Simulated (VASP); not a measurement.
# Yb (P6_3/mmc) in VASP: relaxation of cell and atoms with PBE

Aim: the relaxation of cell and atoms of Yb with PBE.

All numbers are computed with VASP 6.6.1; they aren't measurements. Logs are shortened: lines on timing, memory, paths and dates and some standing lists are left out, and cuts for length are marked.

**1. The cell of the first run**

The structure is hexagonal, space group P6_3/mmc (No. 194). Conventional cell: a = 3.123 Å, b = 3.123 Å, c = 5.071 Å, α = 90.00°, β = 90.00°, γ = 120.00°. Yb (site symmetry -6m2) has 12 Yb at 3.11 to 3.12 Å within 4.1 Å.

This isn't the form of Yb at room conditions, which is fcc.

**2. Relaxation of cell and atoms, PBE, target pressure 23 GPa, at which the enthalpy is minimised**

Input file INCAR:

```
SYSTEM = Yb
  PREC = Accurate
  ENCUT = 690
  EDIFF = 1E-7
  ISMEAR = -1
  SIGMA = 0.05
  LREAL = .FALSE.
  LASPH = .TRUE.
  NELM = 300
  ALGO = All
  ISIF = 3
  LWAVE = .FALSE.
  LCHARG = .FALSE.
  GGA = PE
  IBRION = 2
  NSW = 32
  EDIFFG = -0.005
  PSTRESS = 230.0
  GGA_COMPAT = .FALSE.
  NELMIN = 4
  LMAXMIX = 6
  ISEARCH = 1
  KPAR = 4
```

Input file KPOINTS:

```
Automatic mesh
0
G
  14 14 8
  0 0 0
```

Input file POSCAR:

```
Yb
1.0
    3.1233372518      0.0000000000      0.0000000000
   -1.5616686259      2.7048894047      0.0000000000
    0.0000000000      0.0000000000      5.0705445769
Yb
2
Direct
    0.3333333333      0.6666666667      0.2500000000
    0.6666666667      0.3333333333      0.7500000000
```

Potentials or basis: VASP PAW PBE potentials, release 64 (Yb).

Started as:

```console
> cat potpaw_PBE.64/Yb/POTCAR > POTCAR
> mpirun -np 4 vasp_std > vasp.out
```

OUTCAR:

```text
SYSTEM = Yb
   PREC = Accurate
   ENCUT = 690
   EDIFF = 1E-7
   ISMEAR = -1
   LREAL = .FALSE.
   LASPH = .TRUE.
   NELM = 300
   ISIF = 3
   GGA = PE
   IBRION = 2
   NSW = 32
   EDIFFG = -0.005
   PSTRESS = 230.0
   NELMIN = 4

 ion  position               nearest neighbor table
   1  0.333  0.667  0.250-   2 3.11   2 3.11   2 3.11   2 3.11   2 3.11   2 3.11
   2  0.667  0.333  0.750-   1 3.11   1 3.11   1 3.11   1 3.11   1 3.11   1 3.11

  LATTYP: Found a hexagonal cell.
 ALAT       =     3.1233372518
 C/A-ratio  =     1.6234380626

  Lattice vectors:

 A1 = (   3.1233372518,   0.0000000000,   0.0000000000)
 A2 = (  -1.5616686259,   2.7048894047,   0.0000000000)
 A3 = (   0.0000000000,   0.0000000000,   5.0705445769)

Analysis of symmetry for initial positions (statically):
=====================================================================
 Subroutine PRICEL returns:
 Original cell was already a primitive cell.

 Routine SETGRP: Setting up the symmetry group for a
 hexagonal supercell.

 Subroutine GETGRP returns: Found 24 space group operations
 (whereof 12 operations were pure point group operations)
 out of a pool of 24 trial point group operations.

The static configuration has the point symmetry D_3d.
 The point group associated with its full space group is D_6h.

Analysis of symmetry for dynamics (positions and initial velocities):
=====================================================================
 Subroutine PRICEL returns:
 Original cell was already a primitive cell.

 Routine SETGRP: Setting up the symmetry group for a
 hexagonal supercell.

 Subroutine GETGRP returns: Found 24 space group operations
 (whereof 12 operations were pure point group operations)
 out of a pool of 24 trial point group operations.

The dynamic configuration has the point symmetry D_3d.
 The point group associated with its full space group is D_6h.

 Subroutine INISYM returns: Found 24 space group operations
 (whereof 12 operations are pure point group operations),
 and found     1 'primitive' translations

----------------------------------------------------------------------------------------

                                     Primitive cell

  volume of cell :      42.8374

  direct lattice vectors                    reciprocal lattice vectors
     3.123337252  0.000000000  0.000000000     0.320170356  0.184850441  0.000000000
    -1.561668626  2.704889405  0.000000000     0.000000000  0.369700883  0.000000000
     0.000000000  0.000000000  5.070544577     0.000000000  0.000000000  0.197217475

  length of vectors
     3.123337252  3.123337252  5.070544577     0.369700883  0.369700883  0.197217475

  position of ions in fractional coordinates (direct lattice)
     0.333333333  0.666666667  0.250000000
     0.666666667  0.333333333  0.750000000

  ion indices of the primitive-cell ions
   primitive index   ion index
                 1           1
                 2           2

----------------------------------------------------------------------------------------

 KPOINTS: Automatic mesh

Automatic generation of k-mesh.
 Grid dimensions read from file:
 generate k-points for:   14   14    8

 Generating k-lattice:

  Cartesian coordinates                     Fractional coordinates (reciprocal lattice)
     0.022869311  0.013203603  0.000000000     0.071428571 -0.000000000  0.000000000
     0.000000000  0.026407206  0.000000000     0.000000000  0.071428571  0.000000000
     0.000000000  0.000000000  0.024652184     0.000000000  0.000000000  0.125000000

  Length of vectors
     0.026407206  0.026407206  0.024652184

  Shift w.r.t. Gamma in fractional coordinates (k-lattice)
     0.000000000  0.000000000  0.000000000

 Subroutine IBZKPT returns following result:
 ===========================================

 Found    120 irreducible k-points:

 Following reciprocal coordinates:
            Coordinates               Weight
  0.000000  0.000000  0.000000      1.000000
  0.071429  0.000000  0.000000      6.000000
  0.142857 -0.000000  0.000000      6.000000
  0.214286 -0.000000  0.000000      6.000000
  0.285714  0.000000  0.000000      6.000000
  0.357143  0.000000  0.000000      6.000000
[... 16 lines left out ...]
  0.285714  0.285714  0.000000      6.000000
  0.357143  0.285714  0.000000      6.000000
 [... further k-points ...]
   k-points           NKPTS =    120   k-points in BZ     NKDIM =    120   number of bands    NBANDS=     28
   number of dos      NEDOS =    301   number of ions     NIONS =      2
   total plane-waves  NPLWV =  37632
   dimension x,y,z NGX =    28 NGY =   28 NGZ =   48
   dimension x,y,z NGXF=    56 NGYF=   56 NGZF=   96
   ions per type =               2
   NGX,Y,Z   is equivalent  to a cutoff of  14.90, 14.90, 15.74 a.u.
   NGXF,Y,Z  is equivalent  to a cutoff of  29.81, 29.81, 31.48 a.u.
 SYSTEM =  Yb
   PREC   = accura    normal or accurate (medium, high low for compatibility)
   ISTART =      0    job   : 0-new  1-cont  2-samecut
   ICHARG =      2    charge: 1-file 2-atom 10-const
   ISPIN  =      1    spin polarized calculation?
   LNONCOLLINEAR =      F non collinear calculations
   LSORBIT =      F    spin-orbit coupling
   LASPH  =      T    aspherical Exc in radial PAW
   ENCUT  =  690.0 eV  50.71 Ry    7.12 a.u.   6.69  6.69 10.86*2*pi/ulx,y,z
   NELM   =    300;   NELMIN=  4; NELMDL= -5     # of ELM steps
   EDIFF  = 0.1E-06   stopping-criterion for ELM
   LREAL  =      F    real-space projection
   EDIFFG = -.5E-02   stopping-criterion for IOM
   NSW    =     32    number of steps for IOM
   IBRION =      2    ionic relax: 0-MD 1-quasi-New 2-CG
   NFREE  =      1    steps in history (QN), initial steepest desc. (CG)
   ISIF   =      3    stress and relaxation
   ISYM   =      2    0-nonsym 1-usesym 2-fastsym
   POTIM  = 0.5000    time-step for ionic-motion
   TEBEG  =    0.0;   TEEND  =   0.0 temperature during run
   PSTRESS=  230.0 pullay stress
   NELECT =      48.0000    total number of electrons
   NUPDOWN=      -1.0000    fix difference up-down
   EMIN   =  10.00;   EMAX   =-10.00  energy-range for DOS
   EFERMI =   0.00;   METHOD = LEGACY
   ISMEAR =    -1;   SIGMA  =   0.05  broadening in eV -4-tet -1-fermi 0-gaus
   EFERMI_NEDOS =   21; number of points for ismear=-14 and -15
   IALGO  =     58    algorithm
   IMIX   =      4    mixing-type and parameters
     AMIX     =   0.40;   BMIX     =  1.00
     AMIX_MAG =   1.60;   BMIX_MAG =  1.00
  volume/ion in A,a.u.               =      21.42       144.54
  Fermi-wavevector in a.u.,A,eV,Ry     =   1.700386  3.213264 39.338706  2.891313
  Thomas-Fermi vector in A             =   2.780531
   LORBIT       =      0    0 simple, 1 ext, 2 COOP (PROOUT), +10 PAW based schemes
   GGA     = PE    functional components
   LHFCALC =     F    Hartree Fock is set to
   AEXX    =    0.0000 exact exchange contribution
   IVDW    =     0    specifies the selected vdW correction
   LEPSILON=     F    determine dielectric tensor
   LRPA    =     F    only Hartree local field effects (RPA)
 conjugate gradient relaxation of ions
 non-spin polarized calculation
  energy-cutoff  :      690.00
  volume of cell :       42.84
 maximum number of plane-waves:      1792
 NGX is ok and might be reduce to    28

--------------------------------------- Ionic step        1  -------------------------------------------

 number of electron      47.9999999 magnetization

 Free energy of the ion-electron system (eV)
  ---------------------------------------------------
  ext. energy  EPLUGINS =         0.00000000
  ---------------------------------------------------
  free energy    TOTEN  =        -5.80829535 eV

  energy without entropy =       -5.78588310  energy(sigma->0) =       -5.79708923

------------------------ aborting loop because EDIFF is reached ----------------------------------------

  FORCE on cell =-STRESS in cart. coord.  units (eV):
  Direction    XX          YY          ZZ          XY          YZ          ZX
  --------------------------------------------------------------------------------------
  -------------------------------------------------------------------------------------
  Total        6.1627261      6.1627261      6.1855908      0.0000000      0.0000000      0.0000000
  in kB      230.4944394    230.4944394    231.3496099      0.0000000      0.0000000      0.0000000
  external PRESSURE =       0.7794962 kB  Pullay stress =     230.0000000 kB

 VOLUME and BASIS-vectors are now :
 -----------------------------------------------------------------------------
  energy-cutoff  :      690.00
  volume of cell :       42.84
      direct lattice vectors                 reciprocal lattice vectors
     3.123337252  0.000000000  0.000000000     0.320170356  0.184850441  0.000000000
    -1.561668626  2.704889405  0.000000000     0.000000000  0.369700883  0.000000000
     0.000000000  0.000000000  5.070544577     0.000000000  0.000000000  0.197217475
[... 122 lines left out ...]
  FREE ENERGIE OF THE ION-ELECTRON SYSTEM (eV)
  ---------------------------------------------------
  free  energy   TOTEN  =        -5.8149666804 eV

  energy  without entropy=       -5.7925290589  energy(sigma->0) =       -5.80374787

  enthalpy is  TOTEN    =         0.3411932454 eV   P V=        6.1561599258

--------------------------------------- Ionic step        5  -------------------------------------------

 number of electron      47.9999999 magnetization

 Free energy of the ion-electron system (eV)
  ---------------------------------------------------
  ext. energy  EPLUGINS =         0.00000000
  ---------------------------------------------------
  free energy    TOTEN  =        -5.81547950 eV

  energy without entropy =       -5.79304008  energy(sigma->0) =       -5.80425979

 E-fermi :   3.3640     XC(G=0): -12.0233

 val. band max:        3.3527837607   @ k =   0.3571   0.2857   0.0000
 cond. band min:       3.3702575303   @ k =   0.3571   0.2857   0.3750
 fundamental gap:      0.0174737696
 Fermi energy:         3.3639550566

 k-point     1 :       0.0000    0.0000    0.0000
  band No.  band energies     occupation
      1     -48.0708      2.00000
      2     -47.9085      2.00000
      3     -21.2360      2.00000
      4     -19.8043      2.00000
      5     -19.8043      2.00000
      6     -19.5940      2.00000
[... 20 lines left out ...]
     27       6.7394      0.00000
[... 691 lines left out ...]
      6     -20.2793      2.00000
[... 20 lines left out ...]
     27       5.7522      0.00000
     28       5.9199      0.00000

 [... further k-points ...]
[... 5 lines left out ...]
  --------------------------------------------------------------------------------------
  -------------------------------------------------------------------------------------
  Total        6.1513469      6.1513469      6.1648174      0.0000000      0.0000000      0.0000000
  in kB      229.8010418    229.8010418    230.3042711      0.0000000      0.0000000      0.0000000
  external PRESSURE =      -0.0312151 kB  Pullay stress =     230.0000000 kB

 VOLUME and BASIS-vectors are now :
 -----------------------------------------------------------------------------
  energy-cutoff  :      690.00
  volume of cell :       42.89
      direct lattice vectors                 reciprocal lattice vectors
     3.124106573  0.000000000  0.000000000     0.320091513  0.184804921  0.000000000
    -1.562053286  2.705555656  0.000000000     0.000000000  0.369609843  0.000000000
    -0.000000000  0.000000000  5.073953666     0.000000000  0.000000000  0.197084969

 POSITION                                       TOTAL-FORCE (eV/Angst)
 -----------------------------------------------------------------------------------
     -0.00000      1.80370      1.26849         0.000000     -0.000000      0.000000
      1.56205      0.90185      3.80547        -0.000000      0.000000      0.000000
 -----------------------------------------------------------------------------------
    total drift:                               -0.000000      0.000000     -0.000000

  FREE ENERGIE OF THE ION-ELECTRON SYSTEM (eV)
  ---------------------------------------------------
  free  energy   TOTEN  =        -5.8154795030 eV

  energy  without entropy=       -5.7930396984  energy(sigma->0) =       -5.80425960

  enthalpy is  TOTEN    =         0.3411931557 eV   P V=        6.1566726587

 reached required accuracy - stopping structural energy minimisation
```

Wall time 12 min (4 MPI ranks of AMD EPYC 7R43 (Zen 3), shared host); peak memory 0.5 GiB.

Results:

- Free energy: -5.8155 eV
- Relaxed volume: 21.44 Å³/atom
- Relaxed cell: a = 3.124 Å, b = 3.124 Å, c = 5.074 Å, α = 90.00°, β = 90.00°, γ = 120.00°
- Space group after relaxing (to 0.1 Å): P6_3/mmc (No. 194)
- Energy change on relaxing (the run minimises the enthalpy): -3.6 meV/atom
- Ionic steps: 5
- Pressure after relaxing: 23.0 GPa
- Band gap on the k mesh: zero (bands 24 and 25 overlap by 0.63 eV)

The path:
```
step  energy change (eV)  largest force (eV/Å)  pressure (GPa)  volume (Å³)
   1              0.0000                0.0000           23.08        42.84
   2             -0.0093                0.0000           22.96        42.90
   3             -0.0075                0.0000           22.97        42.89
   4             -0.0067                0.0000           23.00        42.88
   5             -0.0072                0.0000           23.00        42.89
```

Final structure:
```
Yb
1.0
     3.12411    0.00000    0.00000
    -1.56205    2.70556    0.00000
     0.00000    0.00000    5.07395
Yb
2
Direct
  0.33333 0.66667 0.25000
  0.66667 0.33333 0.75000
```

Levels at points of the mesh, in eV from the Fermi level:
| k point | band 20 | band 21 | band 22 | band 23 | band 24 | band 25 | band 26 | band 27 | band 28 |
| --- | --- | --- | --- | --- | --- | --- | --- | --- | --- |
| (0.00, 0.00, 0.00) | -0.51 | -0.40 | -0.40 | -0.35 | -0.34 | 2.74 | 3.38 | 3.38 | 3.47 |
| (0.50, 0.00, 0.00) | -0.45 | -0.43 | -0.40 | -0.38 | -0.34 | -0.26 | 1.53 | 2.97 | 3.04 |
| (0.00, 0.00, 0.50) | -0.38 | -0.38 | -0.38 | -0.34 | -0.34 | 2.10 | 2.10 | 3.31 | 3.31 |
| (0.50, 0.00, 0.50) | -0.50 | -0.40 | -0.40 | -0.40 | -0.40 | 0.74 | 0.74 | 3.60 | 3.60 |

Caveat: the cell is relaxed towards a set pressure, so the run minimises the enthalpy, not the energy; spin-orbit coupling is left out, which moves the levels of the heavy elements. Spin polarisation is off, so any magnetic state and its effect on volume and gap are missing.
